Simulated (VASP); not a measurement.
Set up this calculation in VASP 6.6.1, as the native input.

```
Task                   : single point
Functional             : PBE
Potentials or basis    : VASP PAW PBE potentials, release 64 (Si, Ge_d, Ir)
Cutoff                 : 500 eV
k mesh                 : 4 × 4 × 4
Occupations            : gaussian, width 0.2 eV
Spin                   : no spin polarisation
Dipole correction      : no
Further INCAR settings : ALGO = Normal; EDIFF = 1e-06; NBANDS = 36
```

The structure of Si4Ge2Ir lies in POSCAR:

```
Si4Ge2Ir
1.0
   -2.3849267203      2.3849267203      5.2256010649
    2.3849267203     -2.3849267203      5.2256010649
    2.3849267203      2.3849267203     -5.2256010649
Si Ge Ir
4 2 1
Direct
    0.5000000000      0.0000000000      0.5000000000
    0.0000000000      0.5000000000      0.5000000000
    0.1338400160      0.1338400160      0.0000000000
    0.8661599840      0.8661599840      0.0000000000
    0.7500000000      0.2500000000      0.5000000000
    0.2500000000      0.7500000000      0.5000000000
    0.5000000000      0.5000000000      0.0000000000
```

The cell was generated, and may not be a known phase.

One way to write it, as run:

INCAR

```
  ALGO = Normal
  EDIFF = 1E-6
  ENCUT = 500
  GGA = PE
  GGA_COMPAT = False
  ISIF = 2
  ISMEAR = 0
  LASPH = True
  LCHARG = False
  LREAL = False
  LWAVE = False
  NBANDS = 36
  NELM = 120
  PREC = Accurate
  SIGMA = 0.2
```

KPOINTS

```
k-points
0
Gamma
  4 4 4
```

Potentials or basis: VASP PAW PBE potentials, release 64 (Si, Ge_d, Ir).

Command:

```sh
$ cat potpaw_PBE.64/Si/POTCAR potpaw_PBE.64/Ge_d/POTCAR potpaw_PBE.64/Ir/POTCAR > POTCAR
$ mpirun -np 1 vasp_std > vasp.out
```

It gave:

```yaml
Pressure: 0.1 GPa
Largest_force: 0.009 eV/Å
Band_gap_on_the_k_mesh: zero (an odd number of electrons rules out a gap without spin polarisation)
```

Caveat: the k points lie up to 0.36 Å⁻¹ apart, too coarse for converged energies and pressures of a metal; spin-orbit coupling is left out, which moves the levels of the heavy elements; an odd number of electrons without spin polarisation forces a metal; a magnetic or distorted state may lie lower.

It took 68 s on 1 thread of Intel Xeon 8481C, with other jobs on the host, peak memory 0.35 GiB.
